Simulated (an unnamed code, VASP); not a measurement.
Two plane-wave programs on Ti

INCAR

```
SYSTEM = Ti
PREC     = Accurate       ! precision mode
ENCUT    = 400            ! plane-wave cutoff, eV
EDIFF    = 1E-6           ! SCF threshold, eV
ISMEAR   = 1              ! smearing method
SIGMA    = 0.1            ! smearing width, eV
LREAL    = .FALSE.        ! projectors in reciprocal space
LASPH    = .TRUE.         ! aspherical terms in the spheres
NELM     = 120            ! most SCF steps
ALGO     = Normal         ! electronic algorithm
ISIF     = 2              ! what is computed and relaxed
LWAVE    = .FALSE.        ! write WAVECAR
LCHARG   = .FALSE.        ! write CHGCAR
LDIPOL   = .TRUE.       
IDIPOL   = 3            
DIPOL    = 0.5 0.5 0.437
GGA      = PS             ! functional
IVDW     = 12             ! dispersion correction
NBANDS   = 84             ! bands
GGA_COMPAT= .FALSE.      
NELMDL   = -8
```

Contents of KPOINTS:

```
regular mesh
0
G
  9 9 1
  0 0 0
```

File POSCAR:

```
Ti
1.0
    4.9167405030      0.0000000000      0.0000000000
   -2.4583702515      4.2580221794      0.0000000000
    0.0000000000      0.0000000000     23.6795328975
Ti
12
Direct
    0.6666666667      0.6666666667      0.2956139393
    0.3333333333      1.0000000000      0.2956139393
    1.0000000000      0.3333333333      0.2956139393
    0.3333333333      0.3333333333      0.3873738171
    0.0000000000      0.6666666667      0.3873738171
    0.6666666667      0.0000000000      0.3857265448
    0.6666666667      0.6802453375      0.4842927521
    0.3469120042      1.0000000000      0.4842927521
    0.9864213291      0.3197546625      0.4842927521
    0.3333333333      0.3333333333      0.5816868381
    0.0000000000      0.6666666667      0.5816868381
    0.6666666667      0.0000000000      0.5859824402
```

Input for the unnamed code:

```yaml
crystal:
  lattice:
    - [4.916740503, 0.0, 0.0]
    - [-2.4583702515, 4.2580221794, 0.0]
    - [0.0, 0.0, 23.6795328975]
  atoms:
    - { symbol: Ti, position: [0.6666666667, 0.6666666667, 0.2956139393] }
    - { symbol: Ti, position: [0.3333333333, 1.0, 0.2956139393] }
    - { symbol: Ti, position: [1.0, 0.3333333333, 0.2956139393] }
    - { symbol: Ti, position: [0.3333333333, 0.3333333333, 0.3873738171] }
    - { symbol: Ti, position: [0.0, 0.6666666667, 0.3873738171] }
    - { symbol: Ti, position: [0.6666666667, 0.0, 0.3857265448] }
    - { symbol: Ti, position: [0.6666666667, 0.6802453375, 0.4842927521] }
    - { symbol: Ti, position: [0.3469120042, 1.0, 0.4842927521] }
    - { symbol: Ti, position: [0.9864213291, 0.3197546625, 0.4842927521] }
    - { symbol: Ti, position: [0.3333333333, 0.3333333333, 0.5816868381] }
    - { symbol: Ti, position: [0.0, 0.6666666667, 0.5816868381] }
    - { symbol: Ti, position: [0.6666666667, 0.0, 0.5859824402] }
basis:
  ecutwfc: 420
kpoints:
  mp_grid: { grid: [9, 9, 1] }
hamiltonian:
  xc: pbesol
  dispersion: d3bj
  pseudopotentials: { kind: paw, paw: { folder: soft_1 } }
scf:
  occupations: { method: methfessel_paxton, width: 0.1 }
  n_extra_bands: 10
  max_iter: 160
output:
  forces: true
  eigenvalues: true
  write_density: true
  write_potential: true
  elf: true
  volumetric_format: npy
efield:
  axis: 3
  dipole_correction: true
```

Alike in both runs: task single point; functional PBEsol; dispersion D3(BJ); k mesh 9 × 9 × 1; occupations methfessel-paxton of order 1, width 0.1 eV; no spin polarisation.

|  | VASP | unnamed code |
| --- | --- | --- |
| version | VASP 6.6.1 | unnamed code |
| potentials or method | VASP PAW PBE potentials, release 64 (Ti_sv) | scalar-relativistic, plane waves, PAW |
| plane-wave cutoff (eV) | 400 | 420 |
| valence electrons in the cell | 144 | 144 |

VASP gave:

* gap on the k mesh at the Fermi level (eV): none
* rms of the force components (eV/Å): 0.291

Q: Which values does the unnamed code return?

A: gap on the k mesh at the Fermi level (eV): none; rms of the force components (eV/Å): 0.290.

VASP's potentials were made for PBE, not for PBEsol, and the unnamed code warns of the same on its side. Atom by atom the forces differ by 0.005 eV/Å (rms over components). A gap of «none» marks a metal or a gap that the smearing closes. The unnamed code's warnings: xc potential rough in thin density.

How long it took:

|  | unnamed code | VASP |
| --- | --- | --- |
| wall time | 24 s | not given |
| run on | 4 threads | 1 core |
| processor | Intel Xeon Platinum 8259CL (Skylake/Cascade Lake) | virtual AMD Turin |
| launch command | `dft run input.yaml --threads 4 --pin off --max-ram 10240MiB --backend cpu --events-out ev --progress --plain --runs-dir out` | `mpirun -np 1 vasp_std > vasp.out` |

Each run was timed once on a host shared with other jobs, which can slow it. A run may also have computed things that aren't shown. The unnamed code was a development build. These times show the scale of the cost.
